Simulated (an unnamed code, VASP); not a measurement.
## One calculation of CdS, two programs

INCAR

```
PREC = Accurate
ENCUT = 520
EDIFF = 1E-6
ISMEAR = 0
SIGMA = 0.01
LREAL = False
LASPH = True
NELM = 80
ALGO = Normal
ISIF = 2
LWAVE = False
LCHARG = False
GGA = PE
NBANDS = 26
```

KPOINTS

```
Automatic mesh
0
Gamma
  6 6 4
```

The input POSCAR:

```
CdS
1.0
    4.4324862132      0.0000000000      0.0000000000
   -2.2162431066      3.8386456626      0.0000000000
    0.0000000000      0.0000000000      5.8308019340
Cd S
2 2
Direct
    0.3333333333      0.6666666667      0.2500000000
    0.6666666667      0.3333333333      0.7500000000
    0.6666666667      0.3333333333      0.2500000000
    0.3333333333      0.6666666667      0.7500000000
```

Input for the unnamed code:

```yaml
crystal:
  lattice:
    - [4.4324862132, 0.0, 0.0]
    - [-2.2162431066, 3.8386456626, 0.0]
    - [0.0, 0.0, 5.830801934]
  atoms:
    - { symbol: Cd, position: [0.3333333333, 0.6666666667, 0.25] }
    - { symbol: Cd, position: [0.6666666667, 0.3333333333, 0.75] }
    - { symbol: S, position: [0.6666666667, 0.3333333333, 0.25] }
    - { symbol: S, position: [0.3333333333, 0.6666666667, 0.75] }
kpoints:
  mp_grid: { grid: [6, 6, 4] }
hamiltonian:
  xc: pbe
scf:
  occupations: { method: fixed }
  n_extra_bands: 5
output:
  forces: true
  stress: true
  eigenvalues: true
```

Alike in both runs: task single point; functional PBE; k mesh 6 × 6 × 4; no spin polarisation.

|  | VASP | unnamed code |
| --- | --- | --- |
| version | VASP 6.6.1 | unnamed code |
| potentials or method | VASP PAW PBE potentials, release 64 (Cd, S) | plane waves, PAW |
| plane-wave cutoff (eV) | 520 | 420 |
| occupations | gaussian, width 0.01 eV | fixed |
| valence electrons in the cell | 36 | 52 |

```csv
,VASP,unnamed code,unnamed code less VASP
gap on the k mesh at the Fermi level (eV),1.02,1.02,+0.004
pressure (GPa),0.3,0.0,-0.32
"traceless stress, the component that is largest in VASP (GPa)",-0.09,0.00,+0.095
```

VASP's potentials hold 36 valence electrons a cell and the unnamed code's 52, so a difference there can come from the potentials and not from the codes.

Run times:

|  | unnamed code | VASP |
| --- | --- | --- |
| wall time | 1.7 s | not given |
| run on | 2 threads | 1 core |
| processor | Arm Neoverse V1 | Intel Xeon Platinum 8259CL (Skylake/Cascade Lake) |
| launch command | `dft run input.yaml --threads 2 --pin off --max-ram 2764MiB --backend cpu --events-out ev --progress --plain --runs-dir out` | `mpirun -np 1 vasp_std > vasp.out` |

Each time is that of a single run on a shared host, so it is rough. A time includes anything else that the run computed. The unnamed code was a development build. These times show the scale of the cost.
